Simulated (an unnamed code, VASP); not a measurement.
**Two plane-wave programs on C**

Contents of INCAR:

```
SYSTEM = C
PREC     = Accurate       ! precision mode
ENCUT    = 520            ! plane-wave cutoff, eV
EDIFF    = 1E-6           ! SCF threshold, eV
ISMEAR   = 0              ! smearing method
SIGMA    = 0.03           ! smearing width, eV
LREAL    = .FALSE.        ! projectors in reciprocal space
LASPH    = .TRUE.         ! aspherical terms in the spheres
NELM     = 60             ! most SCF steps
ALGO     = Normal         ! electronic algorithm
ISIF     = 2              ! what is computed and relaxed
LWAVE    = .FALSE.        ! write WAVECAR
LCHARG   = .FALSE.        ! write CHGCAR
GGA      = PS             ! functional
IVDW     = 12             ! dispersion correction
NBANDS   = 11             ! bands
```

The input KPOINTS:

```
regular mesh
0
G
  18 18 18
  0 0 0
```

Contents of POSCAR:

```
C
1.0
    0.0000000000      2.2461175100      3.3022432878
    1.2976548630      0.0000000000      3.3022432878
    1.2976548630      2.2461175100      0.0000000000
C
2
Direct
    0.1667066167      0.8332933833      0.1667066167
    0.8332933833      0.1667066167      0.8332933833
```

Input for the unnamed code:

```yaml
crystal:
  lattice:
    - [0.0, 2.24611751, 3.3022432878]
    - [1.297654863, 0.0, 3.3022432878]
    - [1.297654863, 2.24611751, 0.0]
  atoms:
    - { symbol: C, position: [0.1667066167, 0.8332933833, 0.1667066167] }
    - { symbol: C, position: [0.8332933833, 0.1667066167, 0.8332933833] }
basis:
  ecutwfc: 520.0
kpoints:
  mp_grid: { grid: [18, 18, 18] }
hamiltonian:
  xc: pbesol
  pseudopotentials: { kind: paw, paw: { folder: soft_1 } }
  dispersion: d3bj
scf:
  occupations: { method: gaussian, width: 0.03 }
output:
  forces: true
  stress: true
  eigenvalues: true
```

Change from the starting cell: volume 9.625 Å^3 an atom, stretch along c over the lengths across it, relative to the relaxed cell 0.9411.

Alike in both runs: task single point; functional PBEsol; dispersion D3(BJ); k mesh 18 × 18 × 18; occupations gaussian, width 0.03 eV; no spin polarisation.

|  | VASP | unnamed code |
| --- | --- | --- |
| version | VASP 6.6.1 | unnamed code |
| potentials or method | VASP PAW PBE potentials, release 64 (C) | scalar-relativistic, plane waves, PAW |
| plane-wave cutoff (eV) | 520 | 520 |
| valence electrons in the cell | 8 | 8 |

```tsv
	VASP	unnamed code	unnamed code less VASP
gap on the k mesh at the Fermi level (eV)	0.07	0.07	+0.001
least direct gap on the mesh (eV)	0.18	0.18	0.000
```

VASP's potentials were made for PBE, not for PBEsol, and the unnamed code warns of the same on its side.

Cost of the runs:

|  | unnamed code | VASP |
| --- | --- | --- |
| wall time | 20 s | not given |
| run on | 1 thread | 1 core |
| processor | Arm Neoverse N1 | Intel Xeon Platinum 8488C (Sapphire Rapids) |
| launch command | `dft run input.yaml --threads 1 --pin off --max-ram 2048MiB --backend cpu --events-out ev --progress --plain --runs-dir out` | `mpirun -np 1 vasp_std > vasp.out` |

Each time is that of a single run on a host shared with other jobs, which can slow it. A run may also have computed things that aren't shown. The unnamed code was a development build. These times show the scale of the cost.
